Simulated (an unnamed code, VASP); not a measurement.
# Cu3O2 in VASP and in the unnamed code

```xyz
5
Lattice="-2.0333 2.0333 3.6707 2.0333 -2.0333 3.6707 2.0333 2.0333 -3.6707" Properties=species:S:1:pos:R:3 pbc="T T T"
Cu    2.0333    0.0000    1.8354
Cu    0.0000    2.0333    1.8354
Cu    0.0000    0.0000    0.0000
O     2.0333    0.0000    0.0000
O     0.0000    2.0333    0.0000
```

Alike in both runs: task single point; functional PBE; k mesh 14 × 14 × 14; occupations gaussian, width 0.15 eV; no spin polarisation.

```csv
,VASP,unnamed code
version,VASP 6.6.1,unnamed code
potentials or method,"VASP PAW PBE potentials, release 64 (Cu_sv_GW, O)","scalar-relativistic, plane waves, PAW"
plane-wave cutoff (eV),820,520
valence electrons in the cell,69,69
```

|  | VASP | unnamed code | unnamed code less VASP |
| --- | --- | --- | --- |
| gap on the k mesh at the Fermi level (eV) | none | none | - |
| pressure (GPa) | -0.9 | 0.0 | +0.92 |

A gap of «none» marks a metal or a gap that the smearing closes. The functional is the same, so the differences come from potentials, cutoffs and numerics.

How long it took:

|  | VASP | unnamed code |
| --- | --- | --- |
| wall time | not given | 19 s |
| run on | 1 core | 4 threads |
| processor | Intel Xeon 6975P-C (Granite Rapids) | Arm Neoverse V2 |
| launch command | `mpirun -np 1 vasp_std > vasp.out` | `dft run input.yaml --threads 4 --pin off --max-ram 8192MiB --backend cpu --events-out ev --progress --plain --runs-dir out` |

Each run was timed once on a shared host, so it is rough. A run may also have computed things that aren't shown. The unnamed code was a development build. These times show the scale of the cost.
